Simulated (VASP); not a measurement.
# Fe (Im-3m) in VASP: further runs

Runs on Fe. Level: HSE06. Tasks: single point.

Everything below comes from runs of VASP 6.6.1. Logs are shortened: lines on timing, memory, paths and dates and some standing lists are left out, and cuts for length are marked.

## Step 1: The cell of the first run

Symmetry: Im-3m, No. 229, cubic system. Conventional cell: a = 2.796 Å, b = 2.796 Å, c = 2.796 Å, α = 90.00°, β = 90.00°, γ = 90.00°. Within 3.2 Å of Fe (site symmetry m-3m) lie 14 Fe at 2.42 to 2.80 Å.

## Step 2: Single point, HSE06

Contents of POSCAR:

```
Fe
1.0
   -1.3981599773      1.3981599773      1.3981599773
    1.3981599773     -1.3981599773      1.3981599773
    1.3981599773      1.3981599773     -1.3981599773
Fe
1
Direct
    0.0000000000      0.0000000000      0.0000000000
```

Contents of INCAR.step1:

```
ALGO = Normal
EDIFF = 1E-5
ENCUT = 520
GGA = PE
GGA_COMPAT = False
ISIF = 2
ISMEAR = -1
LASPH = True
LCHARG = False
LREAL = False
LWAVE = True
NBANDS = 10
NELM = 120
PREC = Accurate
SIGMA = 0.1
```

Contents of INCAR.step2:

```
ALGO = Normal
EDIFF = 1E-6
ENCUT = 520
GGA = PE
GGA_COMPAT = False
HFSCREEN = 0.2079
ISIF = 2
ISMEAR = -1
ISTART = 1
LASPH = True
LCHARG = False
LHFCALC = True
LREAL = False
LWAVE = False
NBANDS = 10
NELM = 120
PREC = Accurate
PRECFOCK = Normal
SIGMA = 0.1
```

Contents of KPOINTS:

```
k-points
0
Gamma
  6 6 6
```

Potentials or basis: VASP PAW PBE potentials, release 64 (Fe).

The run is started by

```
> cat potpaw_PBE.64/Fe/POTCAR > POTCAR
> cp INCAR.step1 INCAR
> mpirun -np 1 vasp_std > vasp.out
> cp INCAR.step2 INCAR
> mpirun -np 1 vasp_std > vasp.out
```

OUTCAR:

```text
EDIFF = 1E-6
   ENCUT = 520
   GGA = PE
   HFSCREEN = 0.2079
   ISIF = 2
   ISMEAR = -1
   ISTART = 1
   LASPH = True
   LHFCALC = True
   LREAL = False
   NELM = 120
   PREC = Accurate
   PRECFOCK = Normal

 ion  position               nearest neighbor table
   1  0.000  0.000  0.000-

  LATTYP: Found a body centered cubic cell.
 ALAT       =     2.7963199546

  Lattice vectors:

 A1 = (  -1.3981599773,   1.3981599773,   1.3981599773)
 A2 = (   1.3981599773,  -1.3981599773,   1.3981599773)
 A3 = (   1.3981599773,   1.3981599773,  -1.3981599773)

Analysis of symmetry for initial positions (statically):
=====================================================================
 Subroutine PRICEL returns:
 Original cell was already a primitive cell.

 Routine SETGRP: Setting up the symmetry group for a
 body centered cubic supercell.

 Subroutine GETGRP returns: Found 48 space group operations
 (whereof 48 operations were pure point group operations)
 out of a pool of 48 trial point group operations.

The static configuration has the point symmetry O_h .

Analysis of symmetry for dynamics (positions and initial velocities):
=====================================================================
 Subroutine PRICEL returns:
 Original cell was already a primitive cell.

 Routine SETGRP: Setting up the symmetry group for a
 body centered cubic supercell.

 Subroutine GETGRP returns: Found 48 space group operations
 (whereof 48 operations were pure point group operations)
 out of a pool of 48 trial point group operations.

The dynamic configuration has the point symmetry O_h .

 Subroutine INISYM returns: Found 48 space group operations
 (whereof 48 operations are pure point group operations),
 and found     1 'primitive' translations

----------------------------------------------------------------------------------------

                                     Primitive cell

  volume of cell :      10.9328

  direct lattice vectors                    reciprocal lattice vectors
    -1.398159977  1.398159977  1.398159977     0.000000000  0.357612868  0.357612868
     1.398159977 -1.398159977  1.398159977     0.357612868  0.000000000  0.357612868
     1.398159977  1.398159977 -1.398159977     0.357612868  0.357612868  0.000000000

  length of vectors
     2.421684118  2.421684118  2.421684118     0.505740969  0.505740969  0.505740969

  position of ions in fractional coordinates (direct lattice)
     0.000000000  0.000000000  0.000000000

  ion indices of the primitive-cell ions
   primitive index   ion index
                 1           1

----------------------------------------------------------------------------------------

 KPOINTS: k-points

Automatic generation of k-mesh.
 Grid dimensions read from file:
 generate k-points for:    6    6    6

 Generating k-lattice:

  Cartesian coordinates                     Fractional coordinates (reciprocal lattice)
     0.000000000  0.059602145  0.059602145     0.166666667  0.000000000  0.000000000
     0.059602145  0.000000000  0.059602145     0.000000000  0.166666667  0.000000000
     0.059602145  0.059602145  0.000000000     0.000000000  0.000000000  0.166666667

  Length of vectors
     0.084290161  0.084290161  0.084290161

  Shift w.r.t. Gamma in fractional coordinates (k-lattice)
     0.000000000  0.000000000  0.000000000

 Subroutine IBZKPT returns following result:
 ===========================================

 Found     16 irreducible k-points:

 Following reciprocal coordinates:
            Coordinates               Weight
  0.000000  0.000000  0.000000      1.000000
  0.166667  0.000000  0.000000     12.000000
  0.333333  0.000000  0.000000     12.000000
  0.500000  0.000000  0.000000      6.000000
  0.166667  0.166667  0.000000     24.000000
  0.333333  0.166667  0.000000     48.000000
[... 8 lines left out ...]
  0.500000  0.500000  0.333333     12.000000
  0.500000  0.500000  0.500000      1.000000
   k-points           NKPTS =     16   k-points in BZ     NKDIM =    216   number of bands    NBANDS=     10
   number of dos      NEDOS =    301   number of ions     NIONS =      1
   total plane-waves  NPLWV =   5832
   dimension x,y,z NGX =    18 NGY =   18 NGZ =   18
   dimension x,y,z NGXF=    36 NGYF=   36 NGZF=   36
   ions per type =               1
   NGX,Y,Z   is equivalent  to a cutoff of  12.36, 12.36, 12.36 a.u.
   NGXF,Y,Z  is equivalent  to a cutoff of  24.71, 24.71, 24.71 a.u.
 SYSTEM =  unknown system
   PREC   = accura    normal or accurate (medium, high low for compatibility)
   ISTART =      1    job   : 0-new  1-cont  2-samecut
   ICHARG =      0    charge: 1-file 2-atom 10-const
   ISPIN  =      1    spin polarized calculation?
   LNONCOLLINEAR =      F non collinear calculations
   LSORBIT =      F    spin-orbit coupling
   LASPH  =      T    aspherical Exc in radial PAW
   ENCUT  =  520.0 eV  38.22 Ry    6.18 a.u.   4.50  4.50  4.50*2*pi/ulx,y,z
   NELM   =    120;   NELMIN=  2; NELMDL=  0     # of ELM steps
   EDIFF  = 0.1E-05   stopping-criterion for ELM
   LREAL  =      F    real-space projection
   EDIFFG = 0.1E-04   stopping-criterion for IOM
   NSW    =      0    number of steps for IOM
   IBRION =     -1    ionic relax: 0-MD 1-quasi-New 2-CG
   NFREE  =      0    steps in history (QN), initial steepest desc. (CG)
   ISIF   =      2    stress and relaxation
   ISYM   =      3    0-nonsym 1-usesym 2-fastsym
   POTIM  = 0.5000    time-step for ionic-motion
   TEBEG  =    0.0;   TEEND  =   0.0 temperature during run
   PSTRESS=    0.0 pullay stress
   NELECT =       8.0000    total number of electrons
   NUPDOWN=      -1.0000    fix difference up-down
   EMIN   =  10.00;   EMAX   =-10.00  energy-range for DOS
   EFERMI =   0.00;   METHOD = LEGACY
   ISMEAR =    -1;   SIGMA  =   0.10  broadening in eV -4-tet -1-fermi 0-gaus
   EFERMI_NEDOS =   21; number of points for ismear=-14 and -15
   IALGO  =     38    algorithm
   IMIX   =      1    mixing-type and parameters
     AMIX     =   0.40;   BMIX     =  1.00
     AMIX_MAG =   1.60;   BMIX_MAG =  1.00
  volume/ion in A,a.u.               =      10.93        73.78
  Fermi-wavevector in a.u.,A,eV,Ry     =   1.475235  2.787790 29.610620  2.176319
  Thomas-Fermi vector in A             =   2.589909
   LORBIT       =      0    0 simple, 1 ext, 2 COOP (PROOUT), +10 PAW based schemes
   GGA     = PE    functional components
   LHFCALC =     T    Hartree Fock is set to
   PRECFOCK=normal    Normal, Fast or Accurate (Low or Medium for compatibility)
   ENCUT4O =  -1.0   cutoff for four orbital integrals eV
   NKREDX  =     1    reduce k-point grid by
   NKREDY  =     1    reduce k-point grid by
   NKREDZ  =     1    reduce k-point grid by
   AEXX    =    0.2500 exact exchange contribution
   HFSCREEN=    0.2079 screening length (either q_TF or 0.3 A-1)
   HFSCREENC=   0.2079 screening length for correlation (either q_TF or 0.3 A-1)
   ENCUTFOCK=  -1.0 apply spherical cutoff to Coloumb kernel
   IVDW    =     0    specifies the selected vdW correction
   LEPSILON=     F    determine dielectric tensor
   LRPA    =     F    only Hartree local field effects (RPA)
 non-spin polarized calculation
  energy-cutoff  :      520.00
  volume of cell :       10.93
 maximum number of plane-waves:       321
  NGX = 14; NGY = 14; NGZ = 14

 number of electron       8.0000006 magnetization

 Free energy of the ion-electron system (eV)
  ---------------------------------------------------
  ext. energy  EPLUGINS =         0.00000000
  ---------------------------------------------------
  free energy    TOTEN  =        -9.23113461 eV

  energy without entropy =       -9.19727718  energy(sigma->0) =       -9.21420589

 E-fermi :   6.4480     XC(G=0): -10.8640

 val. band max:        6.3761284056   @ k =   0.5000   0.5000   0.1667
 cond. band min:       6.5176314311   @ k =   0.5000   0.0000   0.0000
 fundamental gap:      0.1415030256
 Fermi energy:         6.4480361493

 k-point     1 :       0.0000    0.0000    0.0000
  band No.  band energies     occupation
      1      -3.7213      2.00000
      2       3.0110      2.00000
      3       3.0111      2.00000
      4       3.0111      2.00000
      5       7.6592      0.00001
      6       7.6593      0.00001
      7      32.5926      0.00000
      8      32.5926      0.00000
      9      32.5926      0.00000
     10      38.4485      0.00000

 k-point     2 :       0.1667    0.0000    0.0000
  band No.  band energies     occupation
      1      -2.4455      2.00000
      2       2.6630      2.00000
      3       3.0094      2.00000
      4       3.7534      2.00000
      5       7.2097      0.00098
      6       7.6775      0.00001
      7      27.7522      0.00000
      8      30.8770      0.00000
      9      32.3021      0.00000
     10      35.6844      0.00000

 k-point     3 :       0.3333    0.0000    0.0000
  band No.  band energies     occupation
      1      -0.0545      2.00000
      2       2.0053      2.00000
      3       3.8804      2.00000
      4       5.5000      1.99985
      5       6.8584      0.03250
      6       7.7773      0.00000
      7      20.0194      0.00000
      8      27.3528      0.00000
      9      30.6987      0.00000
     10      31.9518      0.00000

 k-point     4 :       0.5000    0.0000    0.0000
  band No.  band energies     occupation
      1       0.3197      2.00000
      2       1.6935      2.00000
      3       6.5176      0.66542
      4       6.5674      0.46522
      5       6.8660      0.03014
      6       7.8598      0.00000
      7      15.2703      0.00000
      8      25.8678      0.00000
      9      28.6206      0.00000
     10      31.8354      0.00000

 k-point     5 :       0.1667    0.1667    0.0000
  band No.  band energies     occupation
      1      -0.3812      2.00000
      2       2.4447      2.00000
      3       2.5581      2.00000
      4       5.3901      1.99995
      5       6.7277      0.11499
      6       7.8970      0.00000
      7      23.9219      0.00000
      8      24.9440      0.00000
      9      30.5411      0.00000
     10      33.6679      0.00000

 k-point     6 :       0.3333    0.1667    0.0000
  band No.  band energies     occupation
      1       0.8818      2.00000
      2       1.9335      2.00000
      3       3.6442      2.00000
      4       6.7328      0.10965
      5       7.2143      0.00094
      6       9.2811      0.00000
      7      17.0859      0.00000
      8      22.2105      0.00000
      9      27.7858      0.00000
     10      33.9841      0.00000
[... 79 lines left out ...]
 k-point    13 :      -0.3333    0.5000    0.1667
  band No.  band energies     occupation
      1       2.1209      2.00000
      2       2.6122      2.00000
      3       3.1970      2.00000
      4       5.3274      1.99997
      5       6.0738      1.95372
      6      11.8160      0.00000
      7      18.0554      0.00000
      8      18.8537      0.00000
      9      29.3484      0.00000
     10      30.6715      0.00000

 k-point    14 :      -0.3333    0.3333    0.3333
  band No.  band energies     occupation
      1       2.0451      2.00000
      2       2.8667      2.00000
      3       4.3895      2.00000
      4       4.3896      2.00000
      5       5.1933      1.99999
      6      10.7739      0.00000
      7      21.4413      0.00000
      8      21.4413      0.00000
      9      24.9267      0.00000
     10      26.7674      0.00000

 k-point    15 :       0.5000    0.5000    0.3333
  band No.  band energies     occupation
      1       2.0031      2.00000
      2       2.1485      2.00000
      3       4.5530      2.00000
      4       5.0345      2.00000
      5       6.0546      1.96164
      6      14.8276      0.00000
      7      16.2057      0.00000
      8      19.5136      0.00000
      9      25.1995      0.00000
     10      27.9130      0.00000

 k-point    16 :       0.5000    0.5000    0.5000
  band No.  band energies     occupation
      1       1.5027      2.00000
      2       1.5028      2.00000
      3       5.9228      1.98958
      4       5.9229      1.98957
      5       5.9230      1.98957
      6      17.3275      0.00000
      7      17.3275      0.00000
      8      17.3276      0.00000
      9      24.3922      0.00000
     10      24.3923      0.00000

------------------------ aborting loop because EDIFF is reached ----------------------------------------

  FORCE on cell =-STRESS in cart. coord.  units (eV):
  Direction    XX          YY          ZZ          XY          YZ          ZX
  --------------------------------------------------------------------------------------
  -------------------------------------------------------------------------------------
  Total        0.1197691      0.1197691      0.1197691     -0.0000000      0.0000000     -0.0000000
  in kB       17.5519224     17.5519224     17.5519224     -0.0000000      0.0000000     -0.0000000
  external PRESSURE =      17.5519224 kB  Pullay stress =       0.0000000 kB

 VOLUME and BASIS-vectors are now :
 -----------------------------------------------------------------------------
  energy-cutoff  :      520.00
  volume of cell :       10.93
      direct lattice vectors                 reciprocal lattice vectors
    -1.398159977  1.398159977  1.398159977     0.000000000  0.357612868  0.357612868
     1.398159977 -1.398159977  1.398159977     0.357612868  0.000000000  0.357612868
     1.398159977  1.398159977 -1.398159977     0.357612868  0.357612868  0.000000000

 POSITION                                       TOTAL-FORCE (eV/Angst)
 -----------------------------------------------------------------------------------
      0.00000      0.00000      0.00000        -0.000000     -0.000000      0.000000
 -----------------------------------------------------------------------------------
    total drift:                                0.000005     -0.000177      0.000062

  FREE ENERGIE OF THE ION-ELECTRON SYSTEM (eV)
  ---------------------------------------------------
  free  energy   TOTEN  =        -9.2311346110 eV

  energy  without entropy=       -9.1972771780  energy(sigma->0) =       -9.21420589
```

Run time: 19 min. Hardware: 1 thread of Intel Xeon 8259CL, shared host; peak memory 0.22 GiB.

Results:

| Item | Value |
| --- | --- |
| Free energy | -9.2311 eV |
| Pressure | 1.8 GPa |
| Band gap on the k mesh | zero (bands 4 and 5 overlap by 2.44 eV) |

Levels at points of the mesh, in eV from the Fermi level:
```
           k point  band 1  band 2  band 3  band 4  band 5  band 6  band 7  band 8  band 9
(0.00, 0.00, 0.00)  -10.17   -3.44   -3.44   -3.44    1.21    1.21   26.14   26.14   26.14
(0.50, 0.00, 0.00)   -6.13   -4.75    0.07    0.12    0.42    1.41    8.82   19.42   22.17
(0.50, 0.50, 0.50)   -4.95   -4.95   -0.53   -0.53   -0.53   10.88   10.88   10.88   17.94
```

Caveat: the k points lie up to 0.53 Å⁻¹ apart, too coarse for converged energies and pressures of a metal; the PAW data sets were made with another functional, which shifts forces and pressure a little; the run has no spin polarisation. Spin polarisation is off, so any magnetic state and its effect on volume and gap are missing.

## Step 3: Single point, HSE06

POSCAR is that of step 2.

Contents of INCAR.step1:

```
SYSTEM = Fe
PREC = Accurate
ENCUT = 520
EDIFF = 1E-5
ISMEAR = -1
SIGMA = 0.1
LREAL = .False.
LASPH = .True.
NELM = 120
ALGO = Normal
ISIF = 2
LWAVE = .True.
LCHARG = .False.
GGA = PE
NBANDS = 10
GGA_COMPAT = .False.
```

Contents of INCAR.step2:

```
SYSTEM = Fe
PREC = Accurate
ENCUT = 520
EDIFF = 1E-6
ISMEAR = -1
SIGMA = 0.1
LREAL = .False.
LASPH = .True.
NELM = 120
ALGO = Normal
ISIF = 2
LWAVE = .False.
LCHARG = .False.
GGA = PE
LHFCALC = .True.
HFSCREEN = 0.2079
PRECFOCK = Normal
ISTART = 1
NBANDS = 10
GGA_COMPAT = .False.
```

Contents of KPOINTS:

```
regular mesh
0
Gamma
  6 6 6
  0 0 0
```

Potentials or basis: VASP PAW PBE potentials, release 64 (Fe).

The run is started by

```
> cat potpaw_PBE.64/Fe/POTCAR > POTCAR
> cp INCAR.step1 INCAR
> mpirun -np 1 vasp_std > vasp.out
> cp INCAR.step2 INCAR
> mpirun -np 1 vasp_std > vasp.out
```

OUTCAR:

```text
SYSTEM = Fe
   PREC = Accurate
   ENCUT = 520
   EDIFF = 1E-6
   ISMEAR = -1
   LREAL = .False.
   LASPH = .True.
   NELM = 120
   ISIF = 2
   GGA = PE
   LHFCALC = .True.
   HFSCREEN = 0.2079
   PRECFOCK = Normal
   ISTART = 1

 ion  position               nearest neighbor table
   1  0.000  0.000  0.000-

  LATTYP: Found a body centered cubic cell.
 ALAT       =     2.7963199546

  Lattice vectors:

 A1 = (  -1.3981599773,   1.3981599773,   1.3981599773)
 A2 = (   1.3981599773,  -1.3981599773,   1.3981599773)
 A3 = (   1.3981599773,   1.3981599773,  -1.3981599773)

Analysis of symmetry for initial positions (statically):
=====================================================================
 Subroutine PRICEL returns:
 Original cell was already a primitive cell.

 Routine SETGRP: Setting up the symmetry group for a
 body centered cubic supercell.

 Subroutine GETGRP returns: Found 48 space group operations
 (whereof 48 operations were pure point group operations)
[... 163 lines left out ...]
 cond. band min:       6.5176314311   @ k =   0.5000   0.0000   0.0000
 fundamental gap:      0.1415030256
 Fermi energy:         6.4480361493

 k-point     1 :       0.0000    0.0000    0.0000
  band No.  band energies     occupation
      1      -3.7213      2.00000
      2       3.0110      2.00000
      3       3.0111      2.00000
      4       3.0111      2.00000
      5       7.6592      0.00001
      6       7.6593      0.00001
      7      32.5926      0.00000
      8      32.5926      0.00000
      9      32.5926      0.00000
     10      38.4485      0.00000
[... 183 lines left out ...]
 k-point    16 :       0.5000    0.5000    0.5000
  band No.  band energies     occupation
      1       1.5027      2.00000
      2       1.5028      2.00000
      3       5.9228      1.98958
      4       5.9229      1.98957
      5       5.9230      1.98957
      6      17.3275      0.00000
      7      17.3275      0.00000
      8      17.3276      0.00000
      9      24.3922      0.00000
     10      24.3923      0.00000

------------------------ aborting loop because EDIFF is reached ----------------------------------------

  FORCE on cell =-STRESS in cart. coord.  units (eV):
  Direction    XX          YY          ZZ          XY          YZ          ZX
  --------------------------------------------------------------------------------------
  -------------------------------------------------------------------------------------
  Total        0.1197691      0.1197691      0.1197691     -0.0000000      0.0000000     -0.0000000
  in kB       17.5519224     17.5519224     17.5519224     -0.0000000      0.0000000     -0.0000000
  external PRESSURE =      17.5519224 kB  Pullay stress =       0.0000000 kB

 VOLUME and BASIS-vectors are now :
 -----------------------------------------------------------------------------
  energy-cutoff  :      520.00
  volume of cell :       10.93
      direct lattice vectors                 reciprocal lattice vectors
    -1.398159977  1.398159977  1.398159977     0.000000000  0.357612868  0.357612868
     1.398159977 -1.398159977  1.398159977     0.357612868  0.000000000  0.357612868
     1.398159977  1.398159977 -1.398159977     0.357612868  0.357612868  0.000000000

 POSITION                                       TOTAL-FORCE (eV/Angst)
 -----------------------------------------------------------------------------------
      0.00000      0.00000      0.00000        -0.000000     -0.000000      0.000000
 -----------------------------------------------------------------------------------
    total drift:                                0.000005     -0.000177      0.000062

  FREE ENERGIE OF THE ION-ELECTRON SYSTEM (eV)
  ---------------------------------------------------
  free  energy   TOTEN  =        -9.2311346110 eV

  energy  without entropy=       -9.1972771780  energy(sigma->0) =       -9.21420589
```

It took 15 min on 1 thread of Intel Xeon 8259CL, shared host; peak memory 0.22 GiB.

What came out:

```yaml
Free_energy: -9.2311 eV
Pressure: 1.8 GPa
Band_gap_on_the_k_mesh: zero (bands 4 and 5 overlap by 2.44 eV)
```

Caveat: the k points lie up to 0.53 Å⁻¹ apart, too coarse for converged energies and pressures of a metal; the PAW data sets were made with another functional, which shifts forces and pressure a little; the run has no spin polarisation. Spin polarisation is off, so any magnetic state and its effect on volume and gap are missing.
